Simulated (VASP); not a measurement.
S, 1 atom in the cell. Symmetry: R-3m, No. 166, trigonal system. Conventional cell: a = 3.277 Å, b = 3.277 Å, c = 2.584 Å, α = 90.00°, β = 90.00°, γ = 120.00°. Within 2.8 Å of S (site symmetry -3m) lie 14 S at 2.08 to 2.58 Å. 

* Program: VASP 6.6.1
* Task: relaxation of cell and atoms
* Functional: PBEsol
* Potentials or basis: VASP PAW PBE potentials, release 64 (S)
* Cutoff: 500 eV
* k mesh: 13 × 13 × 13
* Occupations: fermi-dirac, width 0.02 eV
* Spin: no spin polarisation
* Target pressure: 45 GPa
* Dipole correction: no
* Further INCAR settings: ALGO = Normal; EDIFF = 1e-07; IBRION = 2; EDIFFG = -0.02; NSW = 50; ISIF = 3

Potentials or basis: VASP PAW PBE potentials, release 64 (S).

The run is started by

```bash
$ cat potpaw_PBE.64/S/POTCAR > POTCAR
$ mpirun -np 1 vasp_std > vasp.out
```

Hardware: 1 thread of Intel Xeon 8481C, with other jobs on the host.

Problem. Estimate the wall time of this run.

Solution. Wall time 41 s on 1 thread of Intel Xeon 8481C, with other jobs on the host, peak memory 0.12 GiB. Counts: scf iterations 80, k points 231, ion steps 11.
